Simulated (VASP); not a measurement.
# HoNbSe3 (P4/mmm) in VASP: notebook, part 2 of 2

VASP 6.6.1. The steps go on from the part before.

### 4 Single point, PBE, collinear spin, zero start

The input, INCAR:

```
SYSTEM = HoNbSe3
PREC = Accurate
ENCUT = 500
EDIFF = 1E-6
ISMEAR = 0
SIGMA = 0.1
LREAL = .FALSE.
LASPH = .TRUE.
NELM = 200
ALGO = Normal
ISIF = 2
LWAVE = .FALSE.
LCHARG = .FALSE.
ISPIN = 2
MAGMOM = 0 0 0 0 0
LORBIT = 11
LMAXMIX = 6
GGA = PE
NBANDS = 32
GGA_COMPAT = .FALSE.
```

The input, KPOINTS:

```
regular mesh
0
G
  4 4 2
  0 0 0
```

The input, POSCAR:

```
HoNbSe3
1.0
    4.0972825700      0.0000000000      0.0000000000
    0.0000000000      4.0972825700      0.0000000000
    0.0000000000      0.0000000000      8.5117680600
Ho Nb Se
1 1 3
Direct
    0.0000000000      0.0000000000      0.0000000000
    0.5000000000      0.5000000000      0.0000000000
    0.5000000000      0.5000000000      0.7756828700
    0.5000000000      0.5000000000      0.2243171300
    0.5000000000      0.5000000000      0.5000000000
```

The run is started by

```bash
$ cat potpaw_PBE.64/Ho_3/POTCAR potpaw_PBE.64/Nb_sv/POTCAR potpaw_PBE.64/Se/POTCAR > POTCAR
$ mpirun -np 1 vasp_std > vasp.out
```

Wall time 2.9 min (1 thread of Intel Xeon Platinum 8488C (Sapphire Rapids), shared host); peak memory 0.32 GiB.

It converged, with:

| Quantity | Value |
| --- | --- |
| Free energy | -17.0641 eV |
| Pressure | 31.8 GPa |
| Largest force | 17.125 eV/Å |
| Band gap on the k mesh | zero (filled and empty bands overlap) |
| Net moment | 0.00 μB per cell |
| Valence electrons inside the program's atomic spheres | Ho 8.14; Nb 11.87; Se 4.16, 3.83 (each value once) |

Forces on the atoms (eV/Å):
```
Ho    0.000   0.000   0.000
Nb    0.000   0.000   0.000
Se    0.000   0.000 -17.125
Se    0.000   0.000  17.125
Se    0.000   0.000   0.000
```

Stress tensor (GPa, compression positive):
```
 3.48  0.00  0.00
 0.00  3.48  0.00
 0.00  0.00 88.50
```

Levels at points of the mesh, in eV from the Fermi level:
Spin up:
```tsv
k point	band 18	band 19	band 20	band 21	band 22	band 23
(0.00, 0.00, 0.00)	-2.99	-1.81	-0.08	-0.08	1.13	2.31
(0.50, 0.00, 0.00)	-1.43	-0.11	0.40	0.58	1.23	1.24
(0.50, 0.50, 0.00)	-1.43	-1.33	-1.33	1.23	1.39	1.40
(0.00, 0.00, 0.50)	-1.81	-1.01	-1.01	0.00	1.14	2.65
(0.50, 0.00, 0.50)	-0.81	-0.35	0.08	0.40	0.85	2.00
(0.50, 0.50, 0.50)	-1.80	-1.77	0.58	1.31	1.39	2.74
```
Spin down:
```
           k point  band 18  band 19  band 20  band 21  band 22  band 23
(0.00, 0.00, 0.00)    -2.99    -1.81    -0.08    -0.08     1.13     2.31
(0.50, 0.00, 0.00)    -1.43    -0.11     0.40     0.58     1.23     1.24
(0.50, 0.50, 0.00)    -1.43    -1.33    -1.33     1.23     1.39     1.40
(0.00, 0.00, 0.50)    -1.81    -1.01    -1.01     0.00     1.14     2.65
(0.50, 0.00, 0.50)    -0.81    -0.35     0.08     0.40     0.85     2.00
(0.50, 0.50, 0.50)    -1.80    -1.77     0.58     1.31     1.39     2.74
```

Caveat: the k points lie up to 0.38 Å⁻¹ apart, too coarse for converged energies and pressures of a metal; the magnetic or orbital state may not be the lowest; no moment was typed at the start, so none could form; spin-orbit coupling is left out, which moves the levels of the heavy elements; the 4f electrons are frozen in the core, so they carry no moment and show no levels; forces of over 1 eV/Å act on the atoms, so gaps and moduli don't describe the material at rest. With open d or f shells a metallic result of PBE can be an artefact of self-interaction; +U or a hybrid may open a gap.

### 5 Relaxation of cell and atoms, PBE

The input, INCAR:

```
SYSTEM = HoNbSe3
ALGO = Normal
EDIFF = 1E-7
EDIFFG = -0.04
ENCUT = 500
GGA = PE
GGA_COMPAT = .FALSE.
IBRION = 2
ISIF = 3
ISMEAR = 0
LASPH = .TRUE.
LCHARG = .FALSE.
LMAXMIX = 6
LREAL = .FALSE.
LWAVE = .FALSE.
NELM = 200
NELMIN = 4
NSW = 90
PREC = Accurate
SIGMA = 0.1
```

The input, KPOINTS:

```
k-points
0
G
  4 4 2
  0 0 0
```

POSCAR is that of step 4.

Potentials or basis: VASP PAW PBE potentials, release 64 (Ho_3, Nb_sv, Se), 4f in core.

The run is started by

```bash
$ cat potpaw_PBE.64/Ho_3/POTCAR potpaw_PBE.64/Nb_sv/POTCAR potpaw_PBE.64/Se/POTCAR > POTCAR
$ mpirun -np 1 vasp_std > vasp.out
```

OUTCAR:

```text
SYSTEM = HoNbSe3
   EDIFF = 1E-7
   EDIFFG = -0.04
   ENCUT = 500
   GGA = PE
   IBRION = 2
   ISIF = 3
   ISMEAR = 0
   LASPH = .TRUE.
   LREAL = .FALSE.
   NELM = 200
   NELMIN = 4
   NSW = 90
   PREC = Accurate

 ion  position               nearest neighbor table
   1  0.000  0.000  0.000-   2 2.90   2 2.90   2 2.90   2 2.90
   2  0.500  0.500  0.000-   3 1.91   4 1.91   1 2.90   1 2.90   1 2.90   1 2.90
   3  0.500  0.500  0.776-   2 1.91   5 2.35
   4  0.500  0.500  0.224-   2 1.91   5 2.35
   5  0.500  0.500  0.500-   3 2.35   4 2.35

  LATTYP: Found a simple tetragonal cell.
 ALAT       =     4.0972825700
 C/A-ratio  =     2.0774178775

  Lattice vectors:

 A1 = (   4.0972825700,   0.0000000000,   0.0000000000)
 A2 = (   0.0000000000,   4.0972825700,   0.0000000000)
 A3 = (   0.0000000000,   0.0000000000,   8.5117680600)

Analysis of symmetry for initial positions (statically):
=====================================================================
 Subroutine PRICEL returns:
 Original cell was already a primitive cell.

 Routine SETGRP: Setting up the symmetry group for a
 simple tetragonal supercell.

 Subroutine GETGRP returns: Found 16 space group operations
 (whereof 16 operations were pure point group operations)
 out of a pool of 16 trial point group operations.

The static configuration has the point symmetry D_4h.

[... 164 lines left out ...]
  in kB       34.8227316     34.8227316    884.9621208      0.0000000      0.0000000      0.0000000
  external PRESSURE =     318.2025280 kB  Pullay stress =       0.0000000 kB
[... 98 lines left out ...]
  FREE ENERGIE OF THE ION-ELECTRON SYSTEM (eV)
  ---------------------------------------------------
  free  energy   TOTEN  =       -17.1831851259 eV

  energy  without entropy=      -17.1201629375  energy(sigma->0) =      -17.15167403

 E-fermi :  -0.4241     XC(G=0):  -6.9600

 val. band max:       -0.4444355382   @ k =   0.2500   0.0000   0.5000
 cond. band min:      -0.4198598327   @ k =   0.2500   0.2500   0.0000
 fundamental gap:      0.0245757056
 Fermi energy:        -0.4241376773

 k-point     1 :       0.0000    0.0000    0.0000
  band No.  band energies     occupation
      1     -55.3811      2.00000
      2     -31.6658      2.00000
      3     -31.3711      2.00000
      4     -31.3711      2.00000
      5     -24.5293      2.00000
      6     -24.1736      2.00000
[... 313 lines left out ...]
     23       0.4599      0.00000
     24       1.0938      0.00000

[... ionic steps 4 to 16 ...]

--------------------------------------- Ionic step       17  -------------------------------------------

 number of electron      40.0000003 magnetization

------------------------ aborting loop because EDIFF is reached ----------------------------------------
[... 73 lines left out ...]
--------------------------------------- Ionic step       19  -------------------------------------------

 number of electron      40.0000003 magnetization

 Free energy of the ion-electron system (eV)
  ---------------------------------------------------
  ext. energy  EPLUGINS =         0.00000000
  ---------------------------------------------------
  free energy    TOTEN  =       -24.42299854 eV

  energy without entropy =      -24.41701434  energy(sigma->0) =      -24.42000644

 E-fermi :   1.9285     XC(G=0):  -8.1705

 val. band max:        1.8467050126   @ k =   0.5000   0.0000   0.5000
 cond. band min:       2.0267381536   @ k =   0.2500   0.2500   0.5000
 fundamental gap:      0.1800331410
 Fermi energy:         1.9284908461

 k-point     1 :       0.0000    0.0000    0.0000
  band No.  band energies     occupation
      1     -52.8815      2.00000
      2     -29.2624      2.00000
      3     -28.9561      2.00000
      4     -28.9561      2.00000
      5     -22.6603      2.00000
      6     -22.2435      2.00000
[... 345 lines left out ...]
  FREE ENERGIE OF THE ION-ELECTRON SYSTEM (eV)
  ---------------------------------------------------
  free  energy   TOTEN  =       -24.4229985372 eV

  energy  without entropy=      -24.4170143377  energy(sigma->0) =      -24.42000644

 reached required accuracy - stopping structural energy minimisation
```

Wall time 18 min (1 thread of Intel Xeon Platinum 8488C (Sapphire Rapids), shared host); peak memory 0.26 GiB.

What came out:

* Free energy: -24.4230 eV
* Relaxed volume: 33.87 Å³/atom
* Relaxed cell: a = 4.168 Å, b = 4.168 Å, c = 9.750 Å, α = 90.00°, β = 90.00°, γ = 90.00°
* Space group after relaxing (to 0.1 Å): P4/mmm (No. 123)
* Energy gained by relaxing: 1471.8 meV/atom
* Ionic steps: 19
* Pressure after relaxing: 0.0 GPa
* Band gap on the k mesh: zero (bands 20 and 21 overlap by 0.94 eV)

Step by step:
| step | energy change (eV) | largest force (eV/Å) | pressure (GPa) | volume (Å³) |
| --- | --- | --- | --- | --- |
| 1 | 0.0000 | 17.1246 | 31.82 | 142.89 |
| 2 | 0.5674 | 1.5269 | -5.65 | 267.02 |
| 3 | -0.1191 | 1.3179 | -5.24 | 251.36 |
| 4 | -0.6539 | 1.0593 | -5.10 | 239.32 |
| 5 | -3.9547 | 2.1889 | -4.12 | 190.06 |
| 6 | -6.0135 | 5.0365 | 1.06 | 166.22 |
| 7 | -6.0334 | 4.9852 | 8.93 | 154.49 |
| 8 | -6.1699 | 5.3109 | 3.67 | 161.38 |
| 9 | -6.1867 | 5.3252 | 4.49 | 160.10 |
| 10 | -6.3948 | 1.4033 | -5.41 | 182.58 |
| 11 | -6.9281 | 2.2562 | -2.33 | 170.95 |
| 12 | -6.9324 | 2.3764 | -1.99 | 170.16 |
| 13 | -7.3338 | 0.1455 | 1.38 | 166.74 |
| 14 | -7.3446 | 0.3071 | 0.76 | 167.19 |
| 15 | -7.3445 | 0.2483 | 0.84 | 167.13 |
| 16 | -7.3577 | 0.1370 | -0.06 | 169.75 |
| 17 | -7.3587 | 0.0612 | 0.12 | 169.18 |
| 18 | -7.3589 | 0.0372 | -0.04 | 169.47 |
| 19 | -7.3589 | 0.0005 | 0.02 | 169.36 |

Final structure:
```cif
data_structure
_symmetry_space_group_name_H-M 'P 1'
_symmetry_Int_Tables_number 1
_cell_length_a 4.1678
_cell_length_b 4.1678
_cell_length_c 9.7496
_cell_angle_alpha 90.000
_cell_angle_beta 90.000
_cell_angle_gamma 90.000
_cell_volume 169.36
loop_
_atom_site_label
_atom_site_type_symbol
_atom_site_fract_x
_atom_site_fract_y
_atom_site_fract_z
_atom_site_occupancy
Ho1 Ho 0.00000 0.00000 0.00000 1
Nb1 Nb 0.50000 0.50000 0.00000 1
Se1 Se 0.50000 0.50000 0.75537 1
Se2 Se 0.50000 0.50000 0.24463 1
Se3 Se 0.50000 0.50000 0.50000 1
```

Levels at points of the mesh, in eV from the Fermi level:
| k point | band 17 | band 18 | band 19 | band 20 | band 21 | band 22 | band 23 | band 24 |
| --- | --- | --- | --- | --- | --- | --- | --- | --- |
| (0.00, 0.00, 0.00) | -2.03 | -2.03 | -1.49 | 0.17 | 0.17 | 1.42 | 1.42 | 1.73 |
| (0.50, 0.00, 0.00) | -1.67 | -1.03 | 0.18 | 0.35 | 0.48 | 0.95 | 1.34 | 1.43 |
| (0.50, 0.50, 0.00) | -1.48 | -1.10 | -0.97 | -0.97 | 0.62 | 0.62 | 1.39 | 1.79 |
| (0.00, 0.00, 0.50) | -1.51 | -1.50 | -1.49 | -0.58 | -0.58 | 1.12 | 2.00 | 2.00 |
| (0.50, 0.00, 0.50) | -1.43 | -1.03 | -0.34 | -0.08 | 0.48 | 0.96 | 1.57 | 1.81 |
| (0.50, 0.50, 0.50) | -1.63 | -1.48 | -1.10 | -1.09 | 1.34 | 1.34 | 1.37 | 1.39 |

Caveat: the k points lie up to 0.38 Å⁻¹ apart in the final cell, too coarse for converged energies and pressures of a metal; the volume moved by over 15 % at a fixed basis, so the end points are rough; spin-orbit coupling is left out, which moves the levels of the heavy elements; the 4f electrons are frozen in the core, so they carry no moment and show no levels; the run has no spin polarisation. Spin polarisation is off, so any magnetic state and its effect on volume and gap are missing.

### 6 Single point, PBE

This run uses another cell than the first one, of 34.14 Å³/atom.

The input, INCAR:

```
SYSTEM = HoNbSe3
  ALGO = Normal
  EDIFF = 1E-6
  ENCUT = 500
  GGA = PE
  GGA_COMPAT = .False.
  ISIF = 2
  ISMEAR = 0
  LASPH = .True.
  LCHARG = .True.
  LELF = .True.
  LMAXMIX = 6
  LREAL = .False.
  LVHAR = .True.
  LWAVE = .False.
  NBANDS = 28
  NELM = 200
  PREC = Accurate
  SIGMA = 0.1
```

The input, KPOINTS:

```
k-points
0
Gamma
  10 10 4
  0 0 0
```

The input, POSCAR:

```
HoNbSe3
1.0
    4.1878472182      0.0000000000      0.0000000000
    0.0000000000      4.1878472182      0.0000000000
    0.0000000000      0.0000000000      9.7336035046
Ho Nb Se
1 1 3
Direct
    0.0000000000      0.0000000000      0.0000000000
    0.5000000000      0.5000000000      0.0000000000
    0.5000000000      0.5000000000      0.7551279151
    0.5000000000      0.5000000000      0.2448720849
    0.5000000000      0.5000000000      0.5000000000
```

Potentials or basis: VASP PAW PBE potentials, release 64 (Ho_3, Nb_sv, Se), 4f in core.

The run is started by

```bash
$ cat potpaw_PBE.64/Ho_3/POTCAR potpaw_PBE.64/Nb_sv/POTCAR potpaw_PBE.64/Se/POTCAR > POTCAR
$ mpirun -np 1 vasp_std > vasp.out
```

OUTCAR:

```text
SYSTEM = HoNbSe3
   EDIFF = 1E-6
   ENCUT = 500
   GGA = PE
   ISIF = 2
   ISMEAR = 0
   LASPH = .True.
   LREAL = .False.
   NELM = 200
   PREC = Accurate

 ion  position               nearest neighbor table
   1  0.000  0.000  0.000-   2 2.96   2 2.96   2 2.96   2 2.96
   2  0.500  0.500  0.000-   3 2.38   4 2.38   1 2.96   1 2.96   1 2.96   1 2.96
   3  0.500  0.500  0.755-   2 2.38   5 2.48
   4  0.500  0.500  0.245-   2 2.38   5 2.48
   5  0.500  0.500  0.500-   3 2.48   4 2.48

  LATTYP: Found a simple tetragonal cell.
[... 948 lines left out ...]
  -------------------------------------------------------------------------------------
  Total        0.0405450      0.0405450      0.0012008      0.0000000      0.0000000      0.0000000
  in kB        0.3805329      0.3805329      0.0112697      0.0000000      0.0000000      0.0000000
  external PRESSURE =       0.2574452 kB  Pullay stress =       0.0000000 kB

 VOLUME and BASIS-vectors are now :
 -----------------------------------------------------------------------------
  energy-cutoff  :      500.00
  volume of cell :      170.71
      direct lattice vectors                 reciprocal lattice vectors
     4.187847218  0.000000000  0.000000000     0.238786171  0.000000000  0.000000000
     0.000000000  4.187847218  0.000000000     0.000000000  0.238786171  0.000000000
     0.000000000  0.000000000  9.733603505     0.000000000  0.000000000  0.102736874

 POSITION                                       TOTAL-FORCE (eV/Angst)
 -----------------------------------------------------------------------------------
      0.00000      0.00000      0.00000        -0.000000      0.000000      0.000000
      2.09392      2.09392      0.00000        -0.000000      0.000000      0.000000
      2.09392      2.09392      7.35012         0.000000     -0.000000      0.011405
      2.09392      2.09392      2.38349        -0.000000     -0.000000     -0.011405
      2.09392      2.09392      4.86680        -0.000000      0.000000      0.000000
 -----------------------------------------------------------------------------------
    total drift:                                0.000000     -0.000000     -0.000000

  FREE ENERGIE OF THE ION-ELECTRON SYSTEM (eV)
  ---------------------------------------------------
  free  energy   TOTEN  =       -24.4303641757 eV

  energy  without entropy=      -24.4123697812  energy(sigma->0) =      -24.42136698
```

stdout:

```text
POSCAR found type information on POSCAR HoNbSe
 POSCAR found :  3 types and       5 ions
 scaLAPACK will be used
 LDA part: xc-table for (Slater+PW92), standard interpolation
 POSCAR, INCAR and KPOINTS ok, starting setup
 FFT: planning ... GRIDC
 FFT: planning ... GRID_SOFT
 FFT: planning ... GRID
 WAVECAR not read
 entering main loop
```

Wall time 5.6 min (1 thread of Intel Xeon Platinum 8488C (Sapphire Rapids), shared host); peak memory 0.44 GiB.

What came out:

```yaml
Free_energy: -24.4304 eV
Pressure: 0.0 GPa
Largest_force: 0.011 eV/Å
Band_gap_on_the_k_mesh: zero (bands 20 and 21 overlap by 1.04 eV)
```

Forces on the atoms (eV/Å):
```
Ho   0.000  0.000  0.000
Nb   0.000  0.000  0.000
Se   0.000  0.000  0.011
Se   0.000  0.000 -0.011
Se   0.000  0.000  0.000
```

Caveat: spin-orbit coupling is left out, which moves the levels of the heavy elements; the 4f electrons are frozen in the core, so they carry no moment and show no levels; the run has no spin polarisation. With open d or f shells a metallic result of PBE can be an artefact of self-interaction; +U or a hybrid may open a gap.

### 7 Relaxation of cell and atoms, PBE

This run uses another cell than the first one, of 33.87 Å³/atom.

The input, INCAR:

```
SYSTEM = HoNbSe3
ALGO = Normal
EDIFF = 1E-7
EDIFFG = -0.01
ENCUT = 500
GGA = PE
GGA_COMPAT = .False.
IBRION = 2
ISIF = 3
ISMEAR = 0
LASPH = .True.
LCHARG = .False.
LMAXMIX = 6
LREAL = .False.
LWAVE = .False.
NELM = 200
NELMIN = 4
NSW = 100
PREC = Accurate
SIGMA = 0.1
```

KPOINTS is that of step 6.

The input, POSCAR:

```
HoNbSe3
1.0
    4.1691502238      0.0000000000      0.0000000000
    0.0000000000      4.1691502238      0.0000000000
    0.0000000000      0.0000000000      9.7425112854
Ho Nb Se
1 1 3
Direct
    0.0000000000      0.0000000000      0.0000000000
    0.5000000000      0.5000000000      0.0000000000
    0.5000000000      0.5000000000      0.7551025334
    0.5000000000      0.5000000000      0.2448974666
    0.5000000000      0.5000000000      0.5000000000
```

The run is started by

```bash
$ cat potpaw_PBE.64/Ho_3/POTCAR potpaw_PBE.64/Nb_sv/POTCAR potpaw_PBE.64/Se/POTCAR > POTCAR
$ mpirun -np 1 vasp_std > vasp.out
```

Wall time 22 min (1 thread of Intel Xeon Platinum 8488C (Sapphire Rapids), shared host); peak memory 0.43 GiB.

Results (log left out):

| Property | Result |
| --- | --- |
| Free energy | -24.4302 eV |
| Relaxed volume | 34.18 Å³/atom |
| Relaxed cell | a = 4.190 Å, b = 4.190 Å, c = 9.734 Å, α = 90.00°, β = 90.00°, γ = 90.00° |
| Space group after relaxing (to 0.1 Å) | P4/mmm (No. 123) |
| Energy gained by relaxing | 0.4 meV/atom |
| Ionic steps | 5 |
| Pressure after relaxing | 0.0 GPa |
| Band gap on the k mesh | zero (bands 20 and 21 overlap by 1.04 eV) |

Step by step:
```csv
step,energy change (eV),largest force (eV/Å),pressure (GPa),volume (Å³)
1,0.0000,0.0301,0.14,169.34
2,-0.0013,0.0460,0.24,170.09
3,-0.0013,0.0328,0.22,169.96
4,-0.0017,0.0186,-0.13,171.45
5,-0.0019,0.0000,0.00,170.90
```

Final structure:
```
CELL_PARAMETERS angstrom
4.19007 0.00000 0.00000
0.00000 4.19007 0.00000
0.00000 0.00000 9.73425
ATOMIC_POSITIONS crystal
Ho 0.00000 0.00000 0.00000
Nb 0.50000 0.50000 0.00000
Se 0.50000 0.50000 0.75519
Se 0.50000 0.50000 0.24481
Se 0.50000 0.50000 0.50000
```

Levels at points of the mesh, in eV from the Fermi level:
```
           k point  band 18  band 19  band 20  band 21  band 22  band 23
(0.00, 0.00, 0.00)    -1.92    -1.30     0.30     0.30     1.58     1.58
(0.50, 0.00, 0.00)    -0.88     0.31     0.50     0.63     1.14     1.48
(0.50, 0.50, 0.00)    -0.94    -0.82    -0.82     0.80     0.80     1.55
(0.00, 0.00, 0.50)    -1.33    -1.30    -0.45    -0.45     1.32     1.89
(0.50, 0.00, 0.50)    -0.88    -0.21     0.06     0.63     1.14     1.77
(0.50, 0.50, 0.50)    -1.32    -0.95    -0.94     1.53     1.53     1.55
```

Caveat: spin-orbit coupling is left out, which moves the levels of the heavy elements; the 4f electrons are frozen in the core, so they carry no moment and show no levels; the run has no spin polarisation. With open d or f shells a metallic result of PBE can be an artefact of self-interaction; +U or a hybrid may open a gap.

### 8 Overview

| task | spin | cell | k mesh | gap on the mesh (eV) | pressure (GPa) | relaxed volume (Å³/atom) | largest force (eV/Å) |
| --- | --- | --- | --- | --- | --- | --- | --- |
| single point | off | a = 4.097, b = 4.097, c = 8.512 Å, 5 atoms, atomic positions A | 4 × 4 × 2 | none | 31.8 | - | 17.12 |
| single point | off | a = 4.169, b = 4.169, c = 9.743 Å, 5 atoms, atomic positions B | 4 × 4 × 2 | none | 0.1 | - | 0.05 |
| single point | collinear, zero start | a = 4.097, b = 4.097, c = 8.512 Å, 5 atoms, atomic positions A | 4 × 4 × 2 | none | 31.8 | - | 17.12 |
| relaxation of cell and atoms | off | relaxed from a = 4.097, b = 4.097, c = 8.512 Å, 5 atoms, atomic positions A | 4 × 4 × 2 | none | 0.0 | 33.87 | - |
| single point | off | a = 4.188, b = 4.188, c = 9.734 Å, 5 atoms, atomic positions B | 10 × 10 × 4 | none | 0.0 | - | 0.01 |
| relaxation of cell and atoms | off | relaxed from a = 4.169, b = 4.169, c = 9.743 Å, 5 atoms, atomic positions B | 10 × 10 × 4 | none | 0.0 | 34.18 | - |

Alike in all rows: level PBE; potentials or basis VASP PAW PBE potentials, release 64 (Ho_3, Nb_sv, Se), 4f in core; cutoff (eV) 500; smearing gaussian 0.1 eV.

Caveats: some runs use coarse meshes; spin-orbit coupling is left out, which moves the levels of the heavy elements; the 4f electrons are frozen in the core, so they carry no moment and show no levels; forces of over 1 eV/Å act on the atoms, so gaps and moduli don't describe the material at rest (at least some runs); the magnetic or orbital state may not be the lowest (at least some runs); no moment was typed at the start, so none could form (at least some runs); the volume moved by over 15 % at a fixed basis, so the end points are rough (at least some runs).

Total energies depend on the potentials used, so only differences within one code and one set of settings carry meaning.

The gap in the log of VASP goes by the Fermi energy; the results here count the filled bands.